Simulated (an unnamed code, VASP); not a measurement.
Li5BiS: VASP beside the unnamed code

Contents of INCAR:

```
SYSTEM = Li5BiS
ALGO = Normal
EDIFF = 1E-6
EDIFFG = -0.01
ENCUT = 600
GGA = PE
IBRION = 2
ISIF = 3
ISMEAR = 0
LASPH = .True.
LCHARG = .False.
LREAL = .False.
LWAVE = .False.
NELM = 100
NSW = 100
PREC = Accurate
SIGMA = 0.1
```

File KPOINTS:

```
k-points
0
Gamma
  8 8 8
  0 0 0
```

Contents of POSCAR:

```
Li5BiS
1.0
    0.0000000000      4.8734045734      4.8734045734
    4.8734045734      0.0000000000      4.8734045734
    4.8734045734      4.8734045734      0.0000000000
Li Bi S
5 1 1
Direct
    0.5997373334      0.2007879997      0.5997373334
    0.5997373334      0.5997373334      0.5997373334
    0.2007879997      0.5997373334      0.5997373334
    0.5997373334      0.5997373334      0.2007879997
    0.2500000000      0.2500000000      0.2500000000
    0.7500000000      0.7500000000      0.7500000000
    0.0000000000      0.0000000000      0.0000000000
```

Input for the unnamed code:

```yaml
crystal:
  lattice:
    - [0.0, 4.8734045734, 4.8734045734]
    - [4.8734045734, 0.0, 4.8734045734]
    - [4.8734045734, 4.8734045734, 0.0]
  atoms:
    - { symbol: Li, position: [0.5997373334, 0.2007879997, 0.5997373334] }
    - { symbol: Li, position: [0.5997373334, 0.5997373334, 0.5997373334] }
    - { symbol: Li, position: [0.2007879997, 0.5997373334, 0.5997373334] }
    - { symbol: Li, position: [0.5997373334, 0.5997373334, 0.2007879997] }
    - { symbol: Li, position: [0.25, 0.25, 0.25] }
    - { symbol: Bi, position: [0.75, 0.75, 0.75] }
    - { symbol: S, position: [0.0, 0.0, 0.0] }
basis:
  ecutwfc: 420
kpoints:
  mp_grid: { grid: [8, 8, 8] }
hamiltonian:
  xc: pbe
scf:
  occupations: { method: gaussian, width: 0.1 }
output:
  forces: true
  stress: true
  eigenvalues: true
  write_density: true
  write_potential: true
  elf: true
  volumetric_format: npy
relax:
  adjacent_minimum: "off"
  f_tol: 0.01
  max_steps: 80
  cell: { stress_tol: 0.05 }
```

Alike in both runs: task relaxation of cell and atoms; functional PBE; k mesh 8 × 8 × 8; occupations gaussian, width 0.1 eV; no spin polarisation.

|  | VASP | unnamed code |
| --- | --- | --- |
| version | VASP 6.6.1 | unnamed code |
| potentials or method | VASP PAW PBE potentials, release 64 (Li_sv, Bi_d, S) | scalar-relativistic, plane waves, PAW |
| plane-wave cutoff (eV) | 600 | 420 |
| valence electrons in the cell | 36 | 36 |

The unnamed code gave:

- gap on the k mesh at the Fermi level, each at its own relaxed structure (eV): none
- relaxed volume (Å³/atom): 32.44
- relaxed length of the cell vector where the two differ most in proportion (Å): 6.848

Task: Which values does VASP return?

Result: gap on the k mesh at the Fermi level, each at its own relaxed structure (eV): none; relaxed volume (Å³/atom): 32.23; relaxed length of the cell vector where the two differ most in proportion (Å): 6.833.

A gap of «none» marks a metal or a gap that the smearing closes.

Neither program's run includes spin-orbit coupling. Noted on VASP's run: the cutoff is under 1.25 times that of the potentials, so the pressure is a little rough.

Run times:

|  | VASP | unnamed code |
| --- | --- | --- |
| wall time | not given | 81 s |
| run on | 1 core | 1 thread |
| processor | AMD EPYC 9R45 (Zen 5) | Arm Neoverse V1 |
| launch command | `mpirun -np 1 vasp_std > vasp.out` | `dft run input.yaml --threads 1 --pin off --max-ram 2048MiB --backend cpu --events-out ev --progress --plain --runs-dir out` |

Each run was timed once on a host shared with other jobs, which can slow it. The unnamed code's time covers its whole relaxation, of 5 steps. The unnamed code was a development build. These times show the scale of the cost.
